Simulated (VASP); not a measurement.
Input of a VASP 6.6.1 run:

File INCAR:

```
SYSTEM = Si4B
PREC = Accurate
ENCUT = 500
EDIFF = 1E-6
ISMEAR = 0
SIGMA = 0.1
LREAL = .False.
LASPH = .True.
NELM = 120
ALGO = Normal
ISIF = 2
LWAVE = .False.
LCHARG = .False.
GGA = PE
NBANDS = 30
GGA_COMPAT = .False.
```

KPOINTS

```
Automatic mesh
0
Gamma
  8 8 8
  0 0 0
```

File POSCAR:

```
Si4B
1.0
    0.0000000000      4.1113016792      4.1113016792
    4.1113016792      0.0000000000      4.1113016792
    4.1113016792      4.1113016792      0.0000000000
Si B
8 2
Direct
    0.3923776638      0.8228670086      0.3923776638
    0.8228670086      0.3923776638      0.3923776638
    0.8576223362      0.8576223362      0.8576223362
    0.8576223362      0.8576223362      0.4271329914
    0.4271329914      0.8576223362      0.8576223362
    0.8576223362      0.4271329914      0.8576223362
    0.3923776638      0.3923776638      0.3923776638
    0.3923776638      0.3923776638      0.8228670086
    0.0000000000      0.0000000000      0.0000000000
    0.2500000000      0.2500000000      0.2500000000
```

Potentials or basis: VASP PAW PBE potentials, release 64 (Si, B).

Run with:

```console
$ cat potpaw_PBE.64/Si/POTCAR potpaw_PBE.64/B/POTCAR > POTCAR
$ mpirun -np 1 vasp_std > vasp.out
```

Question: Predict the largest force.

Answer: 0.008 eV/Å.

Question: What does it give for the band gap on the k mesh?

Answer: Zero (bands 19 and 20 overlap by 3.60 eV).

Question: Estimate the pressure.

Answer: -0.1 GPa.

Forces on the atoms (eV/Å):
```
Si  -0.005  0.005 -0.005
Si   0.005 -0.005 -0.005
Si  -0.005 -0.005 -0.005
Si   0.005  0.005 -0.005
Si  -0.005  0.005  0.005
Si   0.005 -0.005  0.005
Si   0.005  0.005  0.005
Si  -0.005 -0.005  0.005
B    0.000  0.000  0.000
B    0.000  0.000  0.000
```

Run time: the PBE single point behind this (10 atoms in its input) needed 2.6 min of wall time on one MPI rank of Intel Xeon 8481C. The host was shared with other jobs.
